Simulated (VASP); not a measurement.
# FeCo (Pm-3m) in VASP: single point with PBE

Aim: the single point of FeCo with PBE.

All numbers are computed with VASP 6.6.1; they aren't measurements. Logs are shortened: lines on timing, memory, paths and dates and some standing lists are left out, and cuts for length are marked.

### Step 1. The cell of the first run

Symmetry: Pm-3m, No. 221, cubic system. The conventional cell has a = 2.845 Å, b = 2.845 Å, c = 2.845 Å, α = 90.00°, β = 90.00°, γ = 90.00°. Fe (site symmetry m-3m) has 8 Co at 2.46 Å and 6 Fe at 2.84 Å within 3.3 Å. Within 3.3 Å of Co (site symmetry m-3m) lie 8 Fe at 2.46 Å and 6 Co at 2.84 Å.

### Step 2. Single point, PBE, collinear spin, ferromagnetic start

Contents of POSCAR:

```
FeCo
1.0
    2.8447488503      0.0000000000      0.0000000000
    0.0000000000      2.8447488503      0.0000000000
    0.0000000000      0.0000000000      2.8447488503
Fe Co
1 1
Direct
    0.5000000000      0.5000000000      0.5000000000
    0.0000000000      0.0000000000      0.0000000000
```

Contents of INCAR.step1:

```
SYSTEM = FeCo
ALGO = Normal
EDIFF = 1E-6
ENCUT = 520
GGA = PE
GGA_COMPAT = .False.
ISIF = 2
ISMEAR = 0
ISPIN = 2
LASPH = .True.
LCHARG = .True.
LMAXMIX = 4
LORBIT = 11
LREAL = .False.
LWAVE = .False.
MAGMOM = -3.09 -2.01
NBANDS = 20
NEDOS = 2001
NELM = 200
PREC = Accurate
SIGMA = 0.1
```

Contents of KPOINTS.step1:

```
k-points
0
Gamma
  20 20 20
  0 0 0
```

Contents of INCAR.step2:

```
SYSTEM = FeCo
ALGO = Normal
EDIFF = 1E-6
ENCUT = 520
GGA = PE
GGA_COMPAT = .False.
ICHARG = 11
ISIF = 2
ISMEAR = -5
ISPIN = 2
LASPH = .True.
LCHARG = .False.
LMAXMIX = 4
LORBIT = 11
LREAL = .False.
LWAVE = .False.
MAGMOM = -3.09 -2.01
NEDOS = 2001
NELM = 200
PREC = Accurate
SIGMA = 0.1
```

Contents of KPOINTS.step2:

```
k-points
0
Gamma
  30 30 30
  0 0 0
```

Potentials or basis: VASP PAW PBE potentials, release 64 (Fe, Co).

Started as:

```sh
cat potpaw_PBE.64/Fe/POTCAR potpaw_PBE.64/Co/POTCAR > POTCAR
cp INCAR.step1 INCAR
cp KPOINTS.step1 KPOINTS
mpirun -np 1 vasp_std > vasp.out
cp INCAR.step2 INCAR
cp KPOINTS.step2 KPOINTS
mpirun -np 1 vasp_std > vasp.out
```

OUTCAR:

```text
SYSTEM = FeCo
   EDIFF = 1E-6
   ENCUT = 520
   GGA = PE
   ICHARG = 11
   ISIF = 2
   ISMEAR = -5
   ISPIN = 2
   LASPH = .True.
   LORBIT = 11
   LREAL = .False.
   NELM = 200
   PREC = Accurate

 ion  position               nearest neighbor table
   1  0.500  0.500  0.500-   2 2.46   2 2.46   2 2.46   2 2.46   2 2.46   2 2.46   2 2.46   2 2.46

   2  0.000  0.000  0.000-   1 2.46   1 2.46   1 2.46   1 2.46   1 2.46   1 2.46   1 2.46   1 2.46

  LATTYP: Found a simple cubic cell.
 ALAT       =     2.8447488503

  Lattice vectors:

 A1 = (   2.8447488503,   0.0000000000,   0.0000000000)
 A2 = (   0.0000000000,   2.8447488503,   0.0000000000)
 A3 = (   0.0000000000,   0.0000000000,   2.8447488503)

Analysis of symmetry for initial positions (statically):
=====================================================================
 Subroutine PRICEL returns:
 Original cell was already a primitive cell.

 Routine SETGRP: Setting up the symmetry group for a
 simple cubic supercell.

 Subroutine GETGRP returns: Found 48 space group operations
 (whereof 48 operations were pure point group operations)
 out of a pool of 48 trial point group operations.

The static configuration has the point symmetry O_h .

Analysis of symmetry for dynamics (positions and initial velocities):
=====================================================================
 Subroutine PRICEL returns:
 Original cell was already a primitive cell.

 Routine SETGRP: Setting up the symmetry group for a
 simple cubic supercell.

 Subroutine GETGRP returns: Found 48 space group operations
 (whereof 48 operations were pure point group operations)
 out of a pool of 48 trial point group operations.

The dynamic configuration has the point symmetry O_h .

Analysis of structural, dynamic, and magnetic symmetry:
=====================================================================
 Subroutine PRICEL returns:
 Original cell was already a primitive cell.

 Routine SETGRP: Setting up the symmetry group for a
 simple cubic supercell.

 Subroutine GETGRP returns: Found 48 space group operations
 (whereof 48 operations were pure point group operations)
 out of a pool of 48 trial point group operations.

The overall configuration has the point symmetry O_h .

 Subroutine INISYM returns: Found 48 space group operations
 (whereof 48 operations are pure point group operations),
 and found     1 'primitive' translations

----------------------------------------------------------------------------------------

                                     Primitive cell

  volume of cell :      23.0214

  direct lattice vectors                    reciprocal lattice vectors
     2.844748850  0.000000000  0.000000000     0.351524881  0.000000000  0.000000000
[... 140 lines left out ...]
 fundamental gap:     -0.1567735380
 Fermi energy:         8.1213339483

 spin component 1

 k-point     1 :       0.0000    0.0000    0.0000
  band No.  band energies     occupation
      1      -0.7774      1.00000
      2       4.5826      1.00000
      3       4.5827      1.00000
      4       6.9093      1.00000
      5       6.9093      1.00000
      6       6.9093      1.00000
      7       8.8867      0.00000
      8       8.8868      0.00000
      9       9.5874      0.00000
     10       9.5874      0.00000
     11       9.5874      0.00000
     12      17.4363      0.00000
     13      17.4363      0.00000
     14      17.4364      0.00000
[... 403 lines left out ...]
      4       6.8419      1.00000
      5       6.8630      1.00000
      6       7.2803      1.00000
      7       8.1823      0.10057
      8       8.5198      0.00000
      9       8.5374      0.00000
     10       9.1137      0.00000
     11       9.2431      0.00000
     12      12.6739      0.00000
     13      19.8275      0.00000
     14      20.0680      0.00000
     15      24.2427      0.00000

 [... further k-points ...]

 spin component 2

 k-point     1 :       0.0000    0.0000    0.0000
  band No.  band energies     occupation
      1      -0.9261      1.00000
      2       2.6928      1.00000
      3       2.6928      1.00000
      4       4.9878      1.00000
      5       4.9878      1.00000
      6       4.9878      1.00000
      7       6.0759      1.00000
      8       6.0759      1.00000
      9       7.1798      1.00000
     10       7.1798      1.00000
     11       7.1798      1.00000
     12      17.1835      0.00000
     13      17.1835      0.00000
     14      17.1835      0.00000
[... 403 lines left out ...]
      4       4.9836      1.00000
      5       5.0089      1.00000
      6       5.3800      1.00000
      7       5.5393      1.00000
      8       6.2912      1.00000
      9       6.2935      1.00000
     10       6.3309      1.00000
     11       6.8485      1.00000
     12      11.6223      0.00000
     13      19.3001      0.00000
     14      19.5772      0.00000
     15      23.4160      0.00000

 [... further k-points ...]

------------------------ aborting loop because EDIFF is reached ----------------------------------------

  FORCE on cell =-STRESS in cart. coord.  units (eV):
  Direction    XX          YY          ZZ          XY          YZ          ZX
  --------------------------------------------------------------------------------------
  -------------------------------------------------------------------------------------
  Total       -0.0107466     -0.0107466     -0.0107466      0.0000000      0.0000000     -0.0000000
  in kB       -0.7479126     -0.7479126     -0.7479126      0.0000000      0.0000000     -0.0000000
  external PRESSURE =      -0.7479126 kB  Pullay stress =       0.0000000 kB

 VOLUME and BASIS-vectors are now :
 -----------------------------------------------------------------------------
  energy-cutoff  :      520.00
  volume of cell :       23.02
      direct lattice vectors                 reciprocal lattice vectors
     2.844748850  0.000000000  0.000000000     0.351524881  0.000000000  0.000000000
     0.000000000  2.844748850  0.000000000     0.000000000  0.351524881  0.000000000
     0.000000000  0.000000000  2.844748850     0.000000000  0.000000000  0.351524881

 POSITION                                       TOTAL-FORCE (eV/Angst)
 -----------------------------------------------------------------------------------
      1.42237      1.42237      1.42237         0.000000      0.000000      0.000000
      0.00000      0.00000      0.00000         0.000000      0.000000      0.000000
 -----------------------------------------------------------------------------------
    total drift:                                0.000000      0.000000     -0.000000

  FREE ENERGIE OF THE ION-ELECTRON SYSTEM (eV)
  ---------------------------------------------------
  free  energy   TOTEN  =       -15.4027835902 eV

  energy  without entropy=      -15.4027835902  energy(sigma->0) =      -15.40278359

 total charge

# of ion       s       p       d       tot
------------------------------------------
    1        0.472   0.527   6.151   7.150
    2        0.483   0.510   7.243   8.236
--------------------------------------------------
tot          0.956   1.036  13.394  15.386

 magnetization (x)

# of ion       s       p       d       tot
------------------------------------------
    1       -0.001   0.044  -2.819  -2.776
    2        0.011   0.054  -1.824  -1.759
--------------------------------------------------
tot          0.010   0.098  -4.643  -4.535
```

OUTCAR.step1:

```text
SYSTEM = FeCo
   EDIFF = 1E-6
   ENCUT = 520
   GGA = PE
   ISIF = 2
   ISMEAR = 0
   ISPIN = 2
   LASPH = .True.
   LORBIT = 11
   LREAL = .False.
   NELM = 200
   PREC = Accurate

[... 1353 lines left out ...]

 total charge

# of ion       s       p       d       tot
------------------------------------------
    1        0.473   0.527   6.151   7.151
    2        0.483   0.510   7.242   8.235
--------------------------------------------------
tot          0.956   1.037  13.393  15.386

 magnetization (x)

# of ion       s       p       d       tot
------------------------------------------
    1       -0.001   0.044  -2.817  -2.774
    2        0.011   0.054  -1.822  -1.757
--------------------------------------------------
tot          0.010   0.098  -4.639  -4.531
```

Wall time 6.6 min (1 thread of Intel Xeon Platinum 8259CL at 2.50GHz (Skylake/Cascade Lake), shared host); peak memory 0.61 GiB.

What came out:

| Item | Value |
| --- | --- |
| Net moment | -4.51 μB per cell |
| Site moments | Fe -2.78; Co -1.76 μB |
| Valence electrons inside the program's atomic spheres | Fe 7.15; Co 8.24 |
